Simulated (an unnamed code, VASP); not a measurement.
## AlN: VASP beside the unnamed code

POSCAR

```
AlN
1.0
    4.3698012565      0.0000000000      0.0000000000
    0.0000000000     -4.3698012565      0.0000000000
    0.0000000000      0.0000000000     -4.3698012565
Al N
4 4
Direct
    0.0000000000      0.0000000000      0.0000000000
    0.5000000000      0.5000000000      0.0000000000
    0.5000000000      0.0000000000      0.5000000000
    0.0000000000      0.5000000000      0.5000000000
    0.7014549926      0.7014549926      0.7500000000
    0.2500000000      0.2500000000      0.7500000000
    0.2500000000      0.7500000000      0.2500000000
    0.7500000000      0.2500000000      0.2500000000
```

Contents of INCAR.step1:

```
PREC = Accurate ; ENCUT = 520
ISMEAR = 0 ; SIGMA = 0.05
LREAL = F ; LASPH = T
NELM = 80 ; NBANDS = 26
GGA = PE ; ALGO = Normal
EDIFF = 1E-4 ; LWAVE = T
LCHARG = F
```

Contents of INCAR.step2:

```
PREC = Accurate ; ENCUT = 520
EDIFF = 1E-7 ; ISMEAR = 0
SIGMA = 0.05 ; LREAL = F
LASPH = T ; NELM = 80
ALGO = Normal ; ISIF = 2
LWAVE = F ; LCHARG = T
METAGGA = R2SCAN ; LMIXTAU = T
LELF = T ; LVHAR = T
NBANDS = 26 ; ISTART = 1
```

KPOINTS

```
Automatic mesh
0
Gamma
  6 6 6
```

Input for the unnamed code:

```yaml
crystal:
  lattice:
    - [4.3698012565, 0.0, 0.0]
    - [0.0, -4.3698012565, 0.0]
    - [0.0, 0.0, -4.3698012565]
  atoms:
    - { symbol: Al, position: [0.0, 0.0, 0.0] }
    - { symbol: Al, position: [0.5, 0.5, 0.0] }
    - { symbol: Al, position: [0.5, 0.0, 0.5] }
    - { symbol: Al, position: [0.0, 0.5, 0.5] }
    - { symbol: "N", position: [0.7014549926, 0.7014549926, 0.75] }
    - { symbol: "N", position: [0.25, 0.25, 0.75] }
    - { symbol: "N", position: [0.25, 0.75, 0.25] }
    - { symbol: "N", position: [0.75, 0.25, 0.25] }
basis:
  ecutwfc: 500
kpoints:
  mp_grid: { grid: [6, 6, 6] }
hamiltonian:
  xc: r2scan
scf:
  occupations: { method: gaussian, width: 0.05 }
output:
  forces: true
  stress: true
  eigenvalues: true
  write_density: true
  write_potential: true
  elf: true
  volumetric_format: npy
```

Alike in both runs: task single point; functional r2SCAN; k mesh 6 × 6 × 6; occupations gaussian, width 0.05 eV; no spin polarisation.

```csv
,VASP,unnamed code
version,VASP 6.6.1,unnamed code
potentials or method,"VASP PAW PBE potentials, release 64 (Al, N)","scalar-relativistic, plane waves, PAW"
plane-wave cutoff (eV),520,500
valence electrons in the cell,32,32
```

```tsv
	VASP	unnamed code	unnamed code less VASP
gap on the k mesh at the Fermi level (eV)	3.65	3.66	+0.006
least direct gap on the mesh (eV)	3.65	3.66	+0.006
pressure (GPa)	3.0	3.4	+0.31
traceless stress, the component that is largest in VASP (GPa)	-4.65	-4.54	+0.115
rms of the force components (eV/Å)	1.835	1.809	-0.0261
```

VASP's potentials were made for PBE, not for r2SCAN. Atom by atom the forces differ by 0.027 eV/Å (rms over components). The functional is the same, so the differences come from potentials, cutoffs and numerics.

Run times:

- unnamed code: 55 s of wall time on 1 thread of an Intel Xeon at 2.5 GHz (Skylake/Cascade Lake), started by `dft run input.yaml --threads 1 --pin off --max-ram 2560MiB --backend cpu --events-out ev --progress --plain --runs-dir out`.

Each run was timed once on a shared host, so it is rough. A time includes anything else that the run computed. The unnamed code was a development build.
